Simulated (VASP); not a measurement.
# Sc (Fm-3m) in VASP: further runs

The runs below take Sc through single point, with PBEsol.

All numbers are computed with VASP 6.6.1; they aren't measurements. Logs are shortened: lines on timing, memory, paths and dates and some standing lists are left out, and cuts for length are marked.

## Step 1: The cell of the first run

It takes space group Fm-3m (No. 225, cubic). Conventional cell: a = 4.405 Å, b = 4.405 Å, c = 4.405 Å, α = 90.00°, β = 90.00°, γ = 90.00°. Sc (site symmetry m-3m) has 12 Sc at 3.11 Å within 4.1 Å.

This isn't the form of Sc at room conditions, which is hcp.

## Step 2: Single point, PBEsol (strain -0.030 along x and y, -0.030 along z)

INCAR

```
ALGO = Fast
EDIFF = 1E-6
ENCUT = 520
GGA = PS
ISIF = 2
ISMEAR = 0
LASPH = T
LCHARG = T
LELF = T
LREAL = F
LVHAR = T
LWAVE = F
NBANDS = 12
NELM = 80
PREC = Accurate
SIGMA = 0.15
```

KPOINTS

```
k-points
0
Gamma
  18 18 18
```

POSCAR

```
Sc
1.0
    0.0000000000      2.2023850000      2.2023850000
    2.2023850000      0.0000000000      2.2023850000
    2.2023850000      2.2023850000      0.0000000000
Sc
1
Direct
    0.0000000000      0.0000000000      0.0000000000
```

Potentials or basis: VASP PAW PBE potentials, release 64 (Sc_sv).

Launch:

```bash
$ cat potpaw_PBE.64/Sc_sv/POTCAR > POTCAR
$ mpirun -np 1 vasp_std > vasp.out
```

OUTCAR:

```text
EDIFF = 1E-6
   ENCUT = 520
   GGA = PS
   ISIF = 2
   ISMEAR = 0
   LASPH = T
   LREAL = F
   NELM = 80
   PREC = Accurate

 ion  position               nearest neighbor table
   1  0.000  0.000  0.000-

  LATTYP: Found a face centered cubic cell.
 ALAT       =     4.4047700000

  Lattice vectors:

 A1 = (   0.0000000000,   2.2023850000,   2.2023850000)
 A2 = (   2.2023850000,   0.0000000000,   2.2023850000)
 A3 = (   2.2023850000,   2.2023850000,   0.0000000000)

Analysis of symmetry for initial positions (statically):
=====================================================================
 Subroutine PRICEL returns:
 Original cell was already a primitive cell.

 Routine SETGRP: Setting up the symmetry group for a
 face centered cubic supercell.

 Subroutine GETGRP returns: Found 48 space group operations
 (whereof 48 operations were pure point group operations)
 out of a pool of 48 trial point group operations.

The static configuration has the point symmetry O_h .

Analysis of symmetry for dynamics (positions and initial velocities):
=====================================================================
 Subroutine PRICEL returns:
 Original cell was already a primitive cell.

 Routine SETGRP: Setting up the symmetry group for a
 face centered cubic supercell.

 Subroutine GETGRP returns: Found 48 space group operations
 (whereof 48 operations were pure point group operations)
 out of a pool of 48 trial point group operations.

The dynamic configuration has the point symmetry O_h .

 Subroutine INISYM returns: Found 48 space group operations
 (whereof 48 operations are pure point group operations),
 and found     1 'primitive' translations

----------------------------------------------------------------------------------------

                                     Primitive cell

  volume of cell :      21.3653

  direct lattice vectors                    reciprocal lattice vectors
     0.000000000  2.202385000  2.202385000    -0.227026610  0.227026610  0.227026610
     2.202385000  0.000000000  2.202385000     0.227026610 -0.227026610  0.227026610
     2.202385000  2.202385000  0.000000000     0.227026610  0.227026610 -0.227026610

  length of vectors
     3.114642737  3.114642737  3.114642737     0.393221623  0.393221623  0.393221623

  position of ions in fractional coordinates (direct lattice)
     0.000000000  0.000000000  0.000000000

  ion indices of the primitive-cell ions
   primitive index   ion index
                 1           1

----------------------------------------------------------------------------------------

 KPOINTS: k-points

Automatic generation of k-mesh.
 Grid dimensions read from file:
 generate k-points for:   18   18   18

 Generating k-lattice:

  Cartesian coordinates                     Fractional coordinates (reciprocal lattice)
    -0.012612589  0.012612589  0.012612589     0.055555556  0.000000000  0.000000000
     0.012612589 -0.012612589  0.012612589     0.000000000  0.055555556  0.000000000
     0.012612589  0.012612589 -0.012612589     0.000000000  0.000000000  0.055555556

  Length of vectors
     0.021845646  0.021845646  0.021845646

  Shift w.r.t. Gamma in fractional coordinates (k-lattice)
     0.000000000  0.000000000  0.000000000

 Subroutine IBZKPT returns following result:
 ===========================================

 Found    195 irreducible k-points:

 Following reciprocal coordinates:
            Coordinates               Weight
  0.000000  0.000000  0.000000      1.000000
  0.055556  0.000000  0.000000      8.000000
  0.111111  0.000000  0.000000      8.000000
  0.166667  0.000000  0.000000      8.000000
  0.222222  0.000000  0.000000      8.000000
  0.277778  0.000000  0.000000      8.000000
[... 16 lines left out ...]
 -0.277778  0.055556  0.000000     24.000000
 -0.222222  0.055556  0.000000     24.000000
 [... further k-points ...]
   k-points           NKPTS =    195   k-points in BZ     NKDIM =    195   number of bands    NBANDS=     12
   number of dos      NEDOS =    301   number of ions     NIONS =      1
   total plane-waves  NPLWV =  13824
   dimension x,y,z NGX =    24 NGY =   24 NGZ =   24
   dimension x,y,z NGXF=    48 NGYF=   48 NGZF=   48
   ions per type =               1
   NGX,Y,Z   is equivalent  to a cutoff of  12.81, 12.81, 12.81 a.u.
   NGXF,Y,Z  is equivalent  to a cutoff of  25.62, 25.62, 25.62 a.u.
 SYSTEM =  unknown system
   PREC   = accura    normal or accurate (medium, high low for compatibility)
   ISTART =      0    job   : 0-new  1-cont  2-samecut
   ICHARG =      2    charge: 1-file 2-atom 10-const
   ISPIN  =      1    spin polarized calculation?
   LNONCOLLINEAR =      F non collinear calculations
   LSORBIT =      F    spin-orbit coupling
   LASPH  =      T    aspherical Exc in radial PAW
   ENCUT  =  520.0 eV  38.22 Ry    6.18 a.u.   5.79  5.79  5.79*2*pi/ulx,y,z
   NELM   =     80;   NELMIN=  2; NELMDL= -5     # of ELM steps
   EDIFF  = 0.1E-05   stopping-criterion for ELM
   LREAL  =      F    real-space projection
   EDIFFG = 0.1E-04   stopping-criterion for IOM
   NSW    =      0    number of steps for IOM
   IBRION =     -1    ionic relax: 0-MD 1-quasi-New 2-CG
   NFREE  =      0    steps in history (QN), initial steepest desc. (CG)
   ISIF   =      2    stress and relaxation
   ISYM   =      2    0-nonsym 1-usesym 2-fastsym
   POTIM  = 0.5000    time-step for ionic-motion
   TEBEG  =    0.0;   TEEND  =   0.0 temperature during run
   PSTRESS=    0.0 pullay stress
   NELECT =      11.0000    total number of electrons
   NUPDOWN=      -1.0000    fix difference up-down
   EMIN   =  10.00;   EMAX   =-10.00  energy-range for DOS
   EFERMI =   0.00;   METHOD = LEGACY
   ISMEAR =     0;   SIGMA  =   0.15  broadening in eV -4-tet -1-fermi 0-gaus
   EFERMI_NEDOS =   21; number of points for ismear=-14 and -15
   IALGO  =     68    algorithm
   IMIX   =      4    mixing-type and parameters
     AMIX     =   0.40;   BMIX     =  1.00
     AMIX_MAG =   1.60;   BMIX_MAG =  1.00
  volume/ion in A,a.u.               =      21.37       144.18
  Fermi-wavevector in a.u.,A,eV,Ry     =   1.312107  2.479522 23.424117  1.721624
  Thomas-Fermi vector in A             =   2.442522
   LORBIT       =      0    0 simple, 1 ext, 2 COOP (PROOUT), +10 PAW based schemes
   GGA     = PS    functional components
   LHFCALC =     F    Hartree Fock is set to
   AEXX    =    0.0000 exact exchange contribution
   IVDW    =     0    specifies the selected vdW correction
   LEPSILON=     F    determine dielectric tensor
   LRPA    =     F    only Hartree local field effects (RPA)
 non-spin polarized calculation
 RMM-DIIS sequential band-by-band and
 Gauss-broadening in eV      SIGMA  =   0.15
  energy-cutoff  :      520.00
  volume of cell :       21.37
 maximum number of plane-waves:       589
   NGX = 11   NGY = 11   NGZ = 11

 number of electron      11.0000000 magnetization

 Free energy of the ion-electron system (eV)
  ---------------------------------------------------
  ext. energy  EPLUGINS =         0.00000000
  ---------------------------------------------------
  free energy    TOTEN  =        -6.52734079 eV

  energy without entropy =       -6.50995402  energy(sigma->0) =       -6.51864740

 E-fermi :   4.5144     XC(G=0): -10.5866

 val. band max:        4.5141125745   @ k =   0.4444   0.2222   0.0556
 cond. band min:       4.5350438394   @ k =   0.4444   0.2778   0.1111
 fundamental gap:      0.0209312648
 Fermi energy:         4.5143791446

 k-point     1 :       0.0000    0.0000    0.0000
  band No.  band energies     occupation
      1     -44.3373      2.00000
      2     -22.7328      2.00000
      3     -22.7328      2.00000
      4     -22.7328      2.00000
      5      -0.9305      2.00000
      6       6.2802      0.00000
      7       6.2802      0.00000
      8       6.2802      0.00000
      9       7.9519      0.00000
     10       7.9519      0.00000
     11      17.8366      0.00000
     12      21.7966      0.00000

 k-point     2 :       0.0556    0.0000    0.0000
  band No.  band energies     occupation
      1     -44.3340      2.00000
      2     -22.7532      2.00000
      3     -22.7353      2.00000
      4     -22.7353      2.00000
      5      -0.8405      2.00000
      6       6.2087      0.00000
      7       6.3159      0.00000
      8       6.3159      0.00000
      9       7.9248      0.00000
     10       7.9248      0.00000
     11      17.9465      0.00000
     12      21.0664      0.00000

 k-point     3 :       0.1111    0.0000    0.0000
  band No.  band energies     occupation
      1     -44.3244      2.00000
      2     -22.8118      2.00000
      3     -22.7425      2.00000
      4     -22.7425      2.00000
      5      -0.5762      2.00000
      6       6.0128      0.00000
      7       6.4085      0.00000
      8       6.4085      0.00000
      9       7.8629      0.00000
     10       7.8629      0.00000
     11      18.2005      0.00000
     12      19.7715      0.00000

 k-point     4 :       0.1667    0.0000    0.0000
  band No.  band energies     occupation
      1     -44.3097      2.00000
      2     -22.9005      2.00000
      3     -22.7535      2.00000
      4     -22.7535      2.00000
      5      -0.1559      2.00000
      6       5.7396      0.00000
      7       6.5096      0.00000
      8       6.5096      0.00000
      9       7.8272      0.00000
     10       7.8272      0.00000
     11      18.0637      0.00000
     12      18.8366      0.00000

 k-point     5 :       0.2222    0.0000    0.0000
  band No.  band energies     occupation
      1     -44.2916      2.00000
      2     -23.0078      2.00000
      3     -22.7670      2.00000
      4     -22.7670      2.00000
      5       0.3885      2.00000
      6       5.4468      0.00000
      7       6.5433      0.00000
      8       6.5433      0.00000
      9       7.9048      0.00000
     10       7.9048      0.00000
     11      16.9058      0.00000
     12      18.7453      0.00000

 k-point     6 :       0.2778    0.0000    0.0000
  band No.  band energies     occupation
      1     -44.2722      2.00000
      2     -23.1202      2.00000
      3     -22.7812      2.00000
      4     -22.7812      2.00000
      5       1.0066      2.00000
      6       5.1904      0.00000
      7       6.4779      0.00000
      8       6.4779      0.00000
      9       8.1286      0.00000
     10       8.1286      0.00000
     11      15.6777      0.00000
     12      18.4569      0.00000

 k-point     7 :       0.3333    0.0000    0.0000
  band No.  band energies     occupation
      1     -44.2540      2.00000
      2     -23.2242      2.00000
      3     -22.7946      2.00000
      4     -22.7946      2.00000
      5       1.6230      2.00000
      6       5.0219      0.00000
      7       6.3599      0.00000
      8       6.3599      0.00000
      9       8.4373      0.00000
     10       8.4373      0.00000
     11      14.5319      0.00000
     12      17.9988      0.00000

 k-point     8 :       0.3889    0.0000    0.0000
  band No.  band energies     occupation
      1     -44.2391      2.00000
      2     -23.3079      2.00000
      3     -22.8055      2.00000
      4     -22.8055      2.00000
      5       2.1369      2.00000
      6       4.9775      0.00001
      7       6.2441      0.00000
      8       6.2441      0.00000
      9       8.7431      0.00000
     10       8.7431      0.00000
     11      13.5487      0.00000
     12      17.5652      0.00000
[... 166 lines left out ...]
 k-point    20 :      -0.4444    0.0556    0.0000
  band No.  band energies     occupation
      1     -44.2260      2.00000
      2     -23.3658      2.00000
      3     -22.8300      2.00000
      4     -22.8150      2.00000
      5       2.5904      2.00000
      6       4.9792      0.00001
      7       6.0943      0.00000
      8       6.2009      0.00000
      9       8.9439      0.00000
     10       9.1676      0.00000
     11      12.6951      0.00000
     12      17.2942      0.00000

 k-point    21 :      -0.3889    0.0556    0.0000
  band No.  band energies     occupation
      1     -44.2336      2.00000
      2     -23.3241      2.00000
      3     -22.8273      2.00000
      4     -22.8062      2.00000
      5       2.3392      2.00000
      6       4.9367      0.00007
      7       6.1456      0.00000
      8       6.2596      0.00000
      9       8.6907      0.00000
     10       9.0443      0.00000
     11      13.2791      0.00000
     12      17.5091      0.00000

 k-point    22 :      -0.3333    0.0556    0.0000
  band No.  band energies     occupation
      1     -44.2468      2.00000
      2     -23.2512      2.00000
      3     -22.8196      2.00000
      4     -22.7939      2.00000
      5       1.8794      2.00000
      6       4.9578      0.00003
      7       6.2461      0.00000
      8       6.3664      0.00000
      9       8.3504      0.00000
     10       8.7952      0.00000
     11      14.2047      0.00000
     12      17.8766      0.00000

 k-point    23 :      -0.2778    0.0556    0.0000
  band No.  band energies     occupation
      1     -44.2640      2.00000
      2     -23.1553      2.00000
      3     -22.8077      2.00000
      4     -22.7796      2.00000
      5       1.2850      2.00000
      6       5.0917      0.00000
      7       6.3731      0.00000
      8       6.4975      0.00000
      9       7.9969      0.00000
     10       8.4920      0.00000
     11      15.3234      0.00000
     12      18.3119      0.00000

 k-point    24 :      -0.2222    0.0556    0.0000
  band No.  band energies     occupation
      1     -44.2829      2.00000
      2     -23.0474      2.00000
      3     -22.7929      2.00000
      4     -22.7650      2.00000
      5       0.6595      2.00000
      6       5.3190      0.00000
      7       6.4808      0.00000
      8       6.5998      0.00000
      9       7.7198      0.00000
     10       8.2148      0.00000
     11      16.5366      0.00000
     12      18.6575      0.00000

 [... further k-points ...]
[... 5 lines left out ...]
  --------------------------------------------------------------------------------------
  -------------------------------------------------------------------------------------
  Total        0.8339683      0.8339683      0.8339683      0.0000000     -0.0000000      0.0000000
  in kB       62.5389226     62.5389226     62.5389226      0.0000000     -0.0000000      0.0000000
  external PRESSURE =      62.5389226 kB  Pullay stress =       0.0000000 kB

 VOLUME and BASIS-vectors are now :
 -----------------------------------------------------------------------------
  energy-cutoff  :      520.00
  volume of cell :       21.37
      direct lattice vectors                 reciprocal lattice vectors
     0.000000000  2.202385000  2.202385000    -0.227026610  0.227026610  0.227026610
     2.202385000  0.000000000  2.202385000     0.227026610 -0.227026610  0.227026610
     2.202385000  2.202385000  0.000000000     0.227026610  0.227026610 -0.227026610

 POSITION                                       TOTAL-FORCE (eV/Angst)
 -----------------------------------------------------------------------------------
      0.00000      0.00000      0.00000        -0.000000     -0.000000      0.000000
 -----------------------------------------------------------------------------------
    total drift:                                0.000000      0.000000     -0.000000

  FREE ENERGIE OF THE ION-ELECTRON SYSTEM (eV)
  ---------------------------------------------------
  free  energy   TOTEN  =        -6.5273407877 eV

  energy  without entropy=       -6.5099540211  energy(sigma->0) =       -6.51864740
```

Run time: 19 s. Hardware: 1 thread of Intel Xeon 6975P-C (Granite Rapids), shared host; peak memory 0.16 GiB.

Results:

* Free energy: -6.5273 eV
* Pressure: 6.3 GPa
* Band gap on the k mesh: zero (an odd number of electrons rules out a gap without spin polarisation)

Caveat: the cell differs from its parent crystal (strain -0.030 along x and y, -0.030 along z); the cell stands under pressure; the PAW data sets were made with another functional, which shifts forces and pressure a little.

## Step 3: Single point, PBEsol (strain -0.015 along x and y, -0.015 along z)

INCAR

```
SYSTEM = Sc
PREC = Accurate
ENCUT = 520
EDIFF = 1E-7
ISMEAR = 0
SIGMA = 0.15
LREAL = .FALSE.
LASPH = .TRUE.
NELM = 80
ALGO = Normal
ISIF = 2
LWAVE = .FALSE.
LCHARG = .FALSE.
GGA = PS
NBANDS = 12
```

KPOINTS

```
regular mesh
0
G
  18 18 18
  0 0 0
```

POSCAR

```
Sc
1.0
    0.0000000000      2.2364425000      2.2364425000
    2.2364425000      0.0000000000      2.2364425000
    2.2364425000      2.2364425000      0.0000000000
Sc
1
Direct
    0.0000000000      0.0000000000      0.0000000000
```

Potentials or basis: VASP PAW PBE potentials, release 64 (Sc_sv).

Launch:

```bash
$ cat potpaw_PBE.64/Sc_sv/POTCAR > POTCAR
$ mpirun -np 1 vasp_std > vasp.out
```

It took 15 s on 1 thread of Intel Xeon 6975P-C (Granite Rapids), shared host; peak memory 0.17 GiB.

Results (log left out):

| Item | Value |
| --- | --- |
| Free energy | -6.5573 eV |
| Pressure | 3.2 GPa |
| Band gap on the k mesh | zero (an odd number of electrons rules out a gap without spin polarisation) |

Levels at points of the mesh, in eV from the Fermi level:
```csv
k point,band 2,band 3,band 4,band 5,band 6,band 7,band 8,band 9
"(0.00, 0.00, 0.00)",-27.40,-27.40,-27.40,-5.37,1.71,1.71,1.71,3.28
"(0.50, 0.00, 0.00)",-27.96,-27.48,-27.48,-1.90,0.44,1.57,1.57,4.31
"(0.50, 0.50, 0.00)",-27.92,-27.60,-27.60,-1.74,-0.78,2.28,4.30,4.58
```

Caveat: the cell differs from its parent crystal (strain -0.015 along x and y, -0.015 along z); the cell stands under pressure; the PAW data sets were made with another functional, which shifts forces and pressure a little.

[end of part 1 of 2]

The gap in the log of VASP goes by the Fermi energy; the results here count the filled bands.